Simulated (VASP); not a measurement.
# MgO in VASP: notebook

MgO is run at these levels: PBE+D3(BJ); tasks: single point.

Program: VASP 6.6.1. These are calculated values, not measurements. Logs are shortened: lines on timing, memory, paths and dates and some standing lists are left out, and cuts for length are marked.

### Step 1. The cell of the first run

The cell holds a slab with vacuum, 4 atoms: a = 3.295 Å, b = 3.295 Å, c = 17.500 Å, α = 90.00°, β = 90.00°, γ = 120.00°.

### Step 2. Single point, PBE+D3(BJ) (layers slid over each other)

File INCAR:

```
  ALGO = Normal
  DIPOL = 0.5 0.5 0.357
  EDIFF = 1E-6
  ENCUT = 520
  GGA = PE
  GGA_COMPAT = F
  IDIPOL = 3
  ISIF = 2
  ISMEAR = 0
  IVDW = 12
  LASPH = T
  LCHARG = T
  LDIPOL = T
  LELF = T
  LREAL = F
  LVACPOTAV = T
  LVHAR = T
  LWAVE = F
  NBANDS = 16
  NELM = 120
  NELMDL = -8
  PREC = Accurate
  SIGMA = 0.05
```

File KPOINTS:

```
k-points
0
Gamma
  9 9 1
```

File POSCAR:

```
MgO
1.0
    3.2945171183      0.0000000000      0.0000000000
   -1.6472585592      2.8531355176      0.0000000000
    0.0000000000      0.0000000000     17.5000000000
Mg O
2 2
Direct
    0.3333333333      0.6666666667      0.2571428571
    1.1111111111     -0.1111111111      0.4571428571
    0.6666666667      0.3333333333      0.2571428571
    0.7777777778      0.2222222222      0.4571428571
```

Potentials or basis: VASP PAW PBE potentials, release 64 (Mg, O).

Launch:

```bash
> cat potpaw_PBE.64/Mg/POTCAR potpaw_PBE.64/O/POTCAR > POTCAR
> mpirun -np 1 vasp_std > vasp.out
```

OUTCAR:

```text
EDIFF = 1E-6
   ENCUT = 520
   GGA = PE
   ISIF = 2
   ISMEAR = 0
   IVDW = 12
   LASPH = T
   LREAL = F
   NELM = 120
   NELMDL = -8
   PREC = Accurate
 IVDW          = 12

 ion  position               nearest neighbor table
   1  0.333  0.667  0.257-   3 1.90   3 1.90   3 1.90
   2  0.111  0.889  0.457-   4 1.90   4 1.90   4 1.90
   3  0.667  0.333  0.257-   1 1.90   1 1.90   1 1.90
   4  0.778  0.222  0.457-   2 1.90   2 1.90   2 1.90

  LATTYP: Found a hexagonal cell.
 ALAT       =     3.2945171183
 C/A-ratio  =     5.3118558416

  Lattice vectors:

 A1 = (   3.2945171183,   0.0000000000,   0.0000000000)
 A2 = (  -1.6472585592,   2.8531355176,   0.0000000000)
 A3 = (   0.0000000000,   0.0000000000,  17.5000000000)

Analysis of symmetry for initial positions (statically):
=====================================================================
 Subroutine PRICEL returns:
 Original cell was already a primitive cell.

 Routine SETGRP: Setting up the symmetry group for a
 hexagonal supercell.

 Subroutine GETGRP returns: Found  4 space group operations
 (whereof  2 operations were pure point group operations)
 out of a pool of 24 trial point group operations.

The static configuration has the point symmetry C_1h.
 The point group associated with its full space group is C_2h.

Analysis of symmetry for dynamics (positions and initial velocities):
=====================================================================
 Subroutine PRICEL returns:
 Original cell was already a primitive cell.

 Routine SETGRP: Setting up the symmetry group for a
 hexagonal supercell.

 Subroutine GETGRP returns: Found  4 space group operations
 (whereof  2 operations were pure point group operations)
 out of a pool of 24 trial point group operations.

The dynamic configuration has the point symmetry C_1h.
 The point group associated with its full space group is C_2h.

 Subroutine INISYM returns: Found  4 space group operations
 (whereof  2 operations are pure point group operations),
 and found     1 'primitive' translations

----------------------------------------------------------------------------------------

                                     Primitive cell

  volume of cell :     164.4948

  direct lattice vectors                    reciprocal lattice vectors
     3.294517118  0.000000000  0.000000000     0.303534620  0.175245794  0.000000000
    -1.647258559  2.853135518  0.000000000     0.000000000  0.350491589  0.000000000
[... 97 lines left out ...]
   TEBEG  =    0.0;   TEEND  =   0.0 temperature during run
   PSTRESS=    0.0 pullay stress
   NELECT =      16.0000    total number of electrons
   NUPDOWN=      -1.0000    fix difference up-down
   EMIN   =  10.00;   EMAX   =-10.00  energy-range for DOS
   EFERMI =   0.00;   METHOD = LEGACY
   ISMEAR =     0;   SIGMA  =   0.05  broadening in eV -4-tet -1-fermi 0-gaus
   EFERMI_NEDOS =   21; number of points for ismear=-14 and -15
   IALGO  =     38    algorithm
   IMIX   =      4    mixing-type and parameters
     AMIX     =   0.40;   BMIX     =  1.00
     AMIX_MAG =   1.60;   BMIX_MAG =  1.00
  volume/ion in A,a.u.               =      41.12       277.52
  Fermi-wavevector in a.u.,A,eV,Ry     =   0.752889  1.422753  7.712344  0.566841
  Thomas-Fermi vector in A             =   1.850203
   LORBIT       =      0    0 simple, 1 ext, 2 COOP (PROOUT), +10 PAW based schemes
   GGA     = PE    functional components
   LHFCALC =     F    Hartree Fock is set to
   AEXX    =    0.0000 exact exchange contribution
   IVDW    =    12    specifies the selected vdW correction
   LEPSILON=     F    determine dielectric tensor
   LRPA    =     F    only Hartree local field effects (RPA)
 non-spin polarized calculation
 Gauss-broadening in eV      SIGMA  =   0.05
  energy-cutoff  :      520.00
  volume of cell :      164.49
 maximum number of plane-waves:      4470
 NGX is ok and might be reduce to    28
   NGX = 13   NGY = 13   NGZ = 65

 dipolmoment           0.000000      0.000000      0.000649 electrons x Angstroem

 number of electron      15.9999995 magnetization

 dipolmoment           0.000000      0.000000     -0.000002 electrons x Angstroem

 Free energy of the ion-electron system (eV)
  ---------------------------------------------------
  ext. energy  EPLUGINS =         0.00000000
  ---------------------------------------------------
  free energy    TOTEN  =       -21.94888458 eV

  energy without entropy =      -21.94888458  energy(sigma->0) =      -21.94888458

 E-fermi :  -3.2572     XC(G=0):  -3.7548

 val. band max:       -3.4736479736   @ k =   0.3333   0.3333   0.0000
 cond. band min:      -0.6790595043   @ k =   0.0000   0.0000   0.0000
 fundamental gap:      2.7945884693
 Fermi energy:        -3.2571975783

 k-point     1 :       0.0000    0.0000    0.0000
  band No.  band energies     occupation
      1     -19.0533      2.00000
      2     -18.9926      2.00000
      3      -5.0845      2.00000
      4      -4.2079      2.00000
      5      -4.0227      2.00000
      6      -4.0030      2.00000
[... 433 lines left out ...]
      3      -5.7443      2.00000
      4      -5.5917      2.00000
      5      -4.8840      2.00000
      6      -4.7650      2.00000
[... 8 lines left out ...]
     15       6.3698      0.00000
     16       6.9661      0.00000

 [... further k-points ...]

------------------------ aborting loop because EDIFF is reached ----------------------------------------

 Edisp (eV)   -0.47272

 E8    (eV) :    -0.1933

  FORCE on cell =-STRESS in cart. coord.  units (eV):
  Direction    XX          YY          ZZ          XY          YZ          ZX
  --------------------------------------------------------------------------------------
  -------------------------------------------------------------------------------------
  Total      -0.11698    -0.33037    -0.07816    -0.18480    -0.03084     0.05342
  in kB      -1.13938    -3.21781    -0.76124    -1.79997    -0.30040     0.52031
  external pressure =       -1.71 kB  Pullay stress =        0.00 kB

 VOLUME and BASIS-vectors are now :
 -----------------------------------------------------------------------------
  energy-cutoff  :      520.00
  volume of cell :      164.49
      direct lattice vectors                 reciprocal lattice vectors
     3.294517118  0.000000000  0.000000000     0.303534620  0.175245794  0.000000000
    -1.647258559  2.853135518  0.000000000     0.000000000  0.350491589  0.000000000
     0.000000000  0.000000000 17.500000000     0.000000000  0.000000000  0.057142857

 POSITION                                       TOTAL-FORCE (eV/Angst)
 -----------------------------------------------------------------------------------
     -0.00000      1.90209      4.50000         0.030500     -0.017609      0.066857
     -1.09817      2.53612      8.00000        -0.030500      0.017609     -0.066857
      1.64726      0.95105      4.50000        -0.045689      0.026378     -0.058349
      2.19634      0.63403      8.00000         0.045689     -0.026378      0.058349
 -----------------------------------------------------------------------------------
    total drift:                               -0.000004      0.000002     -0.000026

  FREE ENERGIE OF THE ION-ELECTRON SYSTEM (eV)
  ---------------------------------------------------
  free  energy   TOTEN  =       -22.4216039763 eV

  energy  without entropy=      -22.4216039763  energy(sigma->0) =      -22.42160398

 vacuum level on the upper side and lower side of the slab         1.888         1.888
```

OSZICAR:

```text
N       E                     dE             d eps       ncg     rms          rms(c)
DAV:   1     0.114048507549E+03    0.11405E+03   -0.57505E+03   800   0.743E+02
DAV:   2    -0.116905062664E+02   -0.12574E+03   -0.11358E+03  1272   0.177E+02
DAV:   3    -0.280916246828E+02   -0.16401E+02   -0.16270E+02   944   0.744E+01
DAV:   4    -0.283091286529E+02   -0.21750E+00   -0.21745E+00  1072   0.103E+01
[... 14 lines left out ...]
DAV:  19    -0.219488025082E+02   -0.12413E-03   -0.93240E-05   888   0.599E-02    0.103E-02
DAV:  20    -0.219488605307E+02   -0.58022E-04   -0.11829E-05   912   0.211E-02    0.138E-03
DAV:  21    -0.219488797135E+02   -0.19183E-04   -0.10192E-06   752   0.534E-03    0.284E-04
DAV:  22    -0.219488843935E+02   -0.46799E-05   -0.24728E-07   672   0.204E-03    0.143E-04
DAV:  23    -0.219488845812E+02   -0.18775E-06   -0.35360E-08   760   0.725E-04
   1 F= -.22421604E+02 E0= -.22421604E+02  d E =-.513654E-11
```

Run time: 2.5 min. Hardware: 1 thread of Intel Xeon (Emerald Rapids), shared host; peak memory 0.34 GiB.

Results:

| Property | Result |
| --- | --- |
| Free energy | -22.4216 eV |
| Largest force | 0.079 eV/Å |
| Band gap on the k mesh | 2.79 eV (least direct gap 3.31 eV) |
| Dispersion energy per atom | -0.118 eV |

Forces on the atoms (eV/Å):
```
Mg   0.030 -0.018  0.067
Mg  -0.030  0.018 -0.067
O   -0.046  0.026 -0.058
O    0.046 -0.026  0.058
```

Levels at points of the mesh, in eV from the valence-band top:
| k point | band 6 | band 7 | band 8 | band 9 | band 10 | band 11 |
| --- | --- | --- | --- | --- | --- | --- |
| (0.00, 0.00, 0.00) | -0.53 | -0.52 | -0.52 | 2.79 | 4.06 | 5.03 |

Caveat: the cell differs from its parent crystal (layers slid over each other).

### Step 3. Single point, PBE+D3(BJ) (layers slid over each other)

File INCAR:

```
SYSTEM = MgO
PREC     = Accurate       ! precision mode
ENCUT    = 520            ! plane-wave cutoff, eV
EDIFF    = 1E-6           ! SCF threshold, eV
ISMEAR   = 0              ! smearing method
SIGMA    = 0.05           ! smearing width, eV
LREAL    = .FALSE.        ! projectors in reciprocal space
LASPH    = .TRUE.         ! aspherical terms in the spheres
NELM     = 120            ! most SCF steps
ALGO     = Normal         ! electronic algorithm
ISIF     = 2              ! what is computed and relaxed
LWAVE    = .FALSE.        ! write WAVECAR
LCHARG   = .FALSE.        ! write CHGCAR
LDIPOL   = .TRUE.       
IDIPOL   = 3            
DIPOL    = 0.5 0.5 0.365
GGA      = PE             ! functional
IVDW     = 12             ! dispersion correction
NBANDS   = 16             ! bands
GGA_COMPAT= .FALSE.      
NELMDL   = -8
```

File KPOINTS:

```
regular mesh
0
G
  9 9 1
  0 0 0
```

File POSCAR:

```
MgO
1.0
    3.2945171183      0.0000000000      0.0000000000
   -1.6472585592      2.8531355176      0.0000000000
    0.0000000000      0.0000000000     17.5000000000
Mg O
2 2
Direct
    0.3333333333      0.6666666667      0.2571428571
    0.5555555556      0.4444444444      0.4725714286
    0.6666666667      0.3333333333      0.2571428571
    0.2222222222      0.7777777778      0.4725714286
```

Potentials or basis: VASP PAW PBE potentials, release 64 (Mg, O).

Launch:

```bash
> cat potpaw_PBE.64/Mg/POTCAR potpaw_PBE.64/O/POTCAR > POTCAR
> mpirun -np 1 vasp_std > vasp.out
```

Wall time 1.8 min (1 thread of Intel Xeon (Emerald Rapids), shared host); peak memory 0.34 GiB.

Results (log left out):

| Quantity | Value |
| --- | --- |
| Free energy | -22.4656 eV |
| Largest force | 0.168 eV/Å |
| Band gap on the k mesh | 2.99 eV (least direct gap 3.34 eV) |
| Dispersion energy per atom | -0.112 eV |

Forces on the atoms (eV/Å):
```
Mg  -0.036  0.021  0.163
Mg   0.036 -0.021 -0.163
O   -0.026  0.015  0.007
O    0.026 -0.015 -0.007
```

Levels at points of the mesh, in eV from the valence-band top:
| k point | band 6 | band 7 | band 8 | band 9 | band 10 | band 11 |
| --- | --- | --- | --- | --- | --- | --- |
| (0.00, 0.00, 0.00) | -0.37 | -0.37 | -0.35 | 2.99 | 4.13 | 5.16 |

Caveat: the cell differs from its parent crystal (layers slid over each other).
